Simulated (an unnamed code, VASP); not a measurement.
# Si8O in VASP and in the unnamed code

File INCAR:

```
SYSTEM = Si8O
PREC = Accurate
ENCUT = 520
EDIFF = 1E-7
ISMEAR = 0
SIGMA = 0.05
LREAL = .FALSE.
LASPH = .TRUE.
NELM = 150
ALGO = Normal
ISIF = 2
LWAVE = .FALSE.
LCHARG = .FALSE.
ISPIN = 2
MAGMOM = 0 0 0 0 0 0 0 0 2
LORBIT = 11
LDIPOL = .TRUE.
IDIPOL = 3
DIPOL = 0.5 0.5 0.313
GGA = PE
IVDW = 12
NBANDS = 33
```

Contents of KPOINTS:

```
regular mesh
0
G
  7 4 1
  0 0 0
```

The input POSCAR:

```
Si8O
1.0
    3.8155170162      0.0000000000      0.0000000000
    0.0000000000      6.3129357571      0.0000000000
    0.0000000000      0.0000000000     21.2318711493
Si O
8 1
Direct
    0.0000000000      0.9369021391      0.1883960190
    0.0000000000      0.5630978609      0.1883960190
    0.5000000000      0.4369021391      0.2402729770
    0.5000000000      0.0630978609      0.2402729770
    0.5000000000      0.9332664458      0.3446595289
    0.5000000000      0.5667335542      0.3446595289
    0.0000000000      0.4266292824      0.3877129383
    0.0000000000      0.0733707176      0.3877129383
    0.1666666667      0.9266292824      0.4913307488
```

Input for the unnamed code:

```yaml
crystal:
  lattice:
    - [3.8155170162, 0.0, 0.0]
    - [0.0, 6.3129357571, 0.0]
    - [0.0, 0.0, 21.2318711493]
  atoms:
    - { symbol: Si, position: [0.0, 0.9369021391, 0.188396019] }
    - { symbol: Si, position: [0.0, 0.5630978609, 0.188396019] }
    - { symbol: Si, position: [0.5, 0.4369021391, 0.240272977] }
    - { symbol: Si, position: [0.5, 0.0630978609, 0.240272977] }
    - { symbol: Si, position: [0.5, 0.9332664458, 0.3446595289] }
    - { symbol: Si, position: [0.5, 0.5667335542, 0.3446595289] }
    - { symbol: Si, position: [0.0, 0.4266292824, 0.3877129383] }
    - { symbol: Si, position: [0.0, 0.0733707176, 0.3877129383] }
    - { symbol: O, position: [0.1666666667, 0.9266292824, 0.4913307488], spin: 2.0 }
basis:
  ecutwfc: 420
kpoints:
  mp_grid: { grid: [7, 4, 1] }
hamiltonian:
  xc: pbe
  pseudopotentials: { kind: paw, paw: { folder: soft_1 } }
  dispersion: d3bj
scf:
  occupations: { method: gaussian, width: 0.05 }
output:
  forces: true
  eigenvalues: true
  populations: true
  write_density: true
  write_potential: true
  elf: true
  volumetric_format: npy
magnetization:
  spin_polarized: true
efield:
  axis: 3
  dipole_correction: true
  ramp_width: 0.04
```

Alike in both runs: task single point; functional PBE; dispersion D3(BJ); k mesh 7 × 4 × 1; occupations gaussian, width 0.05 eV; collinear spin.

|  | VASP | unnamed code |
| --- | --- | --- |
| version | VASP 6.6.1 | unnamed code |
| potentials or method | VASP PAW PBE potentials, release 64 (Si, O) | scalar-relativistic, plane waves, PAW |
| plane-wave cutoff (eV) | 520 | 420 |
| valence electrons in the cell | 38 | 38 |

VASP gave:

```
gap on the k mesh at the Fermi level (eV)                     : none
rms of the force components (eV/Å)                            : 0.802
net moment per atom (μB)                                      : 0.16
size of the moment on the site where the two differ most (μB) : 0.97
```

Question: Which values does the unnamed code return?

Answer: gap on the k mesh at the Fermi level (eV): none; rms of the force components (eV/Å): 0.805; net moment per atom (μB): 0.16; size of the moment on the site where the two differ most (μB): 1.15.

Site moments also hang on the region over which each program counts them. Atom by atom the forces differ by 0.003 eV/Å (rms over components). A gap of «none» marks a metal or a gap that the smearing closes. The unnamed code's warnings: xc potential rough in thin density.

Run times:

|  | VASP | unnamed code |
| --- | --- | --- |
| wall time | not given | 54 s |
| run on | 1 core | 1 thread |
| processor | AMD EPYC 9R45 (Zen 5) | Intel Xeon 6975P-C (Granite Rapids) |
| launch command | `mpirun -np 1 vasp_std > vasp.out` | `dft run input.yaml --threads 1 --pin off --max-ram 3072MiB --backend cpu --events-out ev --progress --plain --runs-dir out` |

Each time is that of a single run on a host shared with other jobs, which can slow it. A time includes anything else that the run computed. The unnamed code was a development build. These times show the scale of the cost.
